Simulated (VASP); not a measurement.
Write the native input for VASP 6.6.1 that does the following.

```yaml
Task: single point
Functional: PBE
Potentials_or_basis: VASP PAW PBE potentials, release 64 (Fe, Ge_d)
Cutoff: 600 eV
k_mesh: 6 × 6 × 4
Occupations: gaussian, width 0.1 eV
Spin: collinear spin, ferromagnetic start
Starting_moments: "[4.0, 4.0, 4.0, 0.0, 0.0] μB"
Dipole_correction: no
Further_INCAR_settings: ALGO = Normal; EDIFF = 1e-06; NBANDS = 38
```

The structure of Fe3Ge2 lies in POSCAR:

```
Fe3Ge2
1.0
    3.4648222100      0.0000000000      0.0000000000
   -1.7324111000      3.0006240500      0.0000000000
    0.0000000000      0.0000000000      7.2591333400
Fe Ge
3 2
Direct
    0.3333333300      0.6666666700      0.9313336200
    0.6666666700      0.3333333300      0.9313336200
    0.0000000000      0.0000000000      0.1368891200
    0.3333333300      0.6666666700      0.4597541900
    0.6666666700      0.3333333300      0.4597541900
```

The cell was built from a structure type or drawn by symmetry, and may not be a known phase.

These files were run (other wordings do the same):

INCAR

```
PREC     = Accurate       # precision mode
ENCUT    = 600            # plane-wave cutoff, eV
EDIFF    = 1E-6           # SCF threshold, eV
ISMEAR   = 0              # smearing method
SIGMA    = 0.1            # smearing width, eV
LREAL    = False          # projectors in reciprocal space
LASPH    = True           # aspherical terms in the spheres
NELM     = 200            # most SCF steps
ALGO     = Normal         # electronic algorithm
ISIF     = 2              # what is computed and relaxed
LWAVE    = False          # write WAVECAR
LCHARG   = False          # write CHGCAR
ISPIN    = 2              # spin polarisation
MAGMOM   = 4 4 4 0 0      # initial moments
LORBIT   = 11             # projections on sites
LMAXMIX  = 4              # l up to which the mixer works
GGA      = PE             # functional
NBANDS   = 38             # bands
GGA_COMPAT= False
```

KPOINTS

```
Automatic mesh
0
Gamma
  6 6 4
```

Potentials or basis: VASP PAW PBE potentials, release 64 (Fe, Ge_d).

Launch:

```bash
$ cat potpaw_PBE.64/Fe/POTCAR potpaw_PBE.64/Ge_d/POTCAR > POTCAR
$ mpirun -np 1 vasp_std > vasp.out
```

Results of the run:

```json
{
 "Pressure": "41.9 GPa",
 "Largest force": "0.561 eV/Å",
 "Net moment": "3.66 μB per cell",
 "Site moments": "Fe +0.38, +2.79 (each value once); Ge +0.01 μB",
 "Valence electrons inside the program's atomic spheres": "Fe 7.70, 6.96 (each value once); Ge 13.12"
}
```

Caveat: the cell stands under pressure.

Run time: 2.6 min on 1 thread of Intel(R) Xeon(R) Platinum 8488C (Sapphire Rapids), on a shared host, peak memory 0.3 GiB.
